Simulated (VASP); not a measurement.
Write the native input for VASP 6.6.1 that does the following.

```
Task                   : single point
Functional             : r2SCAN
Dispersion             : rVV10
Potentials or basis    : VASP PAW PBE potentials, release 64 (S, W_sv, Se, B, P)
Cutoff                 : 460 eV
k mesh                 : 12 × 12 × 1
Occupations            : gaussian, width 0.04 eV
Spin                   : no spin polarisation
Dipole correction      : yes
Further INCAR settings : ALGO = Normal; EDIFF = 1e-06; NBANDS = 25
```

BPWSeS (an interface model) (r.s):

```
S W Se B P
1.0
     3.21758    0.00000    0.00000
    -1.60879    2.78651    0.00000
     0.00000    0.00000   21.40000
S W Se B P
1 1 1 1 1
Cartesian
  1.6088 0.9288 7.3592
  0.0000 1.8577 8.8948
  1.6088 0.9288 10.5991
  0.0000 1.8577 14.0920
  0.0000 0.0000 14.0849
```

One way to write it, as run:

POSCAR

```
BPWSeS
1.0
    3.2175800203      0.0000000000      0.0000000000
   -1.6087900101      2.7865060363      0.0000000000
    0.0000000000      0.0000000000     21.4000000000
S W Se B P
1 1 1 1 1
Direct
    0.6666666667      0.3333333333      0.3438885543
    0.3333333333      0.6666666667      0.4156466440
    0.6666666667      0.3333333333      0.4952831078
    0.3333333333      0.6666666667      0.6585048832
    0.0000000000      0.0000000000      0.6581721378
```

INCAR.step1

```
PREC = Accurate
ENCUT = 460
ISMEAR = 0
SIGMA = 0.04
LREAL = False
LASPH = True
NELM = 120
LDIPOL = True
IDIPOL = 3
DIPOL = 0.5 0.5 0.514
NBANDS = 25
GGA = PE
ALGO = Normal
EDIFF = 1E-5
LWAVE = True
LCHARG = False
GGA_COMPAT = False
NELMDL = -8
```

INCAR.step2

```
PREC = Accurate
ENCUT = 460
EDIFF = 1E-6
ISMEAR = 0
SIGMA = 0.04
LREAL = False
LASPH = True
NELM = 120
ALGO = Normal
ISIF = 2
LWAVE = False
LCHARG = True
LDIPOL = True
IDIPOL = 3
DIPOL = 0.5 0.5 0.514
METAGGA = R2SCAN
LMIXTAU = True
LUSE_VDW = True
IVDW_NL = 2
BPARAM = 11.95
CPARAM = 0.0093
LELF = True
LVHAR = True
LVACPOTAV = True
NBANDS = 25
ISTART = 1
GGA_COMPAT = False
```

KPOINTS

```
regular mesh
0
Gamma
  12 12 1
```

Potentials or basis: VASP PAW PBE potentials, release 64 (S, W_sv, Se, B, P).

The run is started by

```console
$ cat potpaw_PBE.64/S/POTCAR potpaw_PBE.64/W_sv/POTCAR potpaw_PBE.64/Se/POTCAR potpaw_PBE.64/B/POTCAR potpaw_PBE.64/P/POTCAR > POTCAR
$ cp INCAR.step1 INCAR
$ mpirun -np 1 vasp_std > vasp.out
$ cp INCAR.step2 INCAR
$ mpirun -np 1 vasp_std > vasp.out
```

Results of the run:

```json
{
  "Largest force": "0.084 eV/Å",
  "Band gap on the k mesh": "0.79 eV, direct"
}
```

Caveat: the PAW data sets were made with another functional, which shifts forces and pressure a little; spin-orbit coupling is left out, which moves the levels of the heavy elements.

Run time: 7.8 min on 1 thread of Intel(R) Xeon(R) Platinum 8488C (Sapphire Rapids), with other jobs on the host, peak memory 0.67 GiB.
